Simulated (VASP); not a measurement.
Here is a VASP 6.6.1 calculation.

Contents of POSCAR:

```
AlGaN2
1.0
    3.1385264200      0.0000000000      0.0000000000
    0.0000000000      3.1385264200      0.0000000000
    0.0000000000      0.0000000000      4.2012388912
Al Ga N
1 1 2
Direct
    0.5000000000      0.5000000000      0.5000000000
    0.0000000000      0.0000000000      0.0000000000
    0.5000000000      0.0000000000      0.7390831705
    0.0000000000      0.5000000000      0.2609168295
```

INCAR.step1

```
SYSTEM = AlGaN2
PREC     = Accurate       ! precision mode
ENCUT    = 520            ! plane-wave cutoff, eV
ISMEAR   = 0              ! smearing method
SIGMA    = 0.05           ! smearing width, eV
LREAL    = .False.        ! projectors in reciprocal space
LASPH    = .True.         ! aspherical terms in the spheres
NELM     = 100            ! most SCF steps
NBANDS   = 21             ! bands
GGA      = PE             ! functional
ALGO     = Normal         ! electronic algorithm
EDIFF    = 1E-4           ! SCF threshold, eV
LWAVE    = .True.         ! write WAVECAR
LCHARG   = .False.        ! write CHGCAR
```

The input INCAR.step2:

```
SYSTEM = AlGaN2
PREC     = Accurate       ! precision mode
ENCUT    = 520            ! plane-wave cutoff, eV
EDIFF    = 1E-7           ! SCF threshold, eV
ISMEAR   = 0              ! smearing method
SIGMA    = 0.05           ! smearing width, eV
LREAL    = .False.        ! projectors in reciprocal space
LASPH    = .True.         ! aspherical terms in the spheres
NELM     = 100            ! most SCF steps
ALGO     = Normal         ! electronic algorithm
ISIF     = 2              ! what is computed and relaxed
LWAVE    = .False.        ! write WAVECAR
LCHARG   = .True.         ! write CHGCAR
METAGGA  = R2SCAN         ! meta-GGA
LMIXTAU  = .True.       
LELF     = .True.         ! ELF
LVHAR    = .True.       
NBANDS   = 21             ! bands
ISTART   = 1
```

KPOINTS

```
regular mesh
0
Gamma
  8 8 6
  0 0 0
```

Potentials or basis: VASP PAW PBE potentials, release 64 (Al, Ga_d, N).

The run is started by

```sh
$ cat potpaw_PBE.64/Al/POTCAR potpaw_PBE.64/Ga_d/POTCAR potpaw_PBE.64/N/POTCAR > POTCAR
$ cp INCAR.step1 INCAR
$ mpirun -np 1 vasp_std > vasp.out
$ cp INCAR.step2 INCAR
$ mpirun -np 1 vasp_std > vasp.out
```

(1) What does it give for the band gap on the k mesh?

(2) Predict the pressure.

(3) Estimate the largest force.

Results:

(1) 3.83 eV.

(2) 11.8 GPa.

(3) 0.206 eV/Å.

Caveat: the cell differs from its parent crystal (strain +0.000 along x and y, -0.050 along z); the stress differs along the axes, from 10 to 16 GPa; the PAW data sets were made with another functional, which shifts forces and pressure a little.

The r2SCAN single point behind this (4 atoms in its input) took 1.7 min (wall time) on one MPI rank of Intel Xeon 8481C. The host was shared with other jobs, which can slow a run.
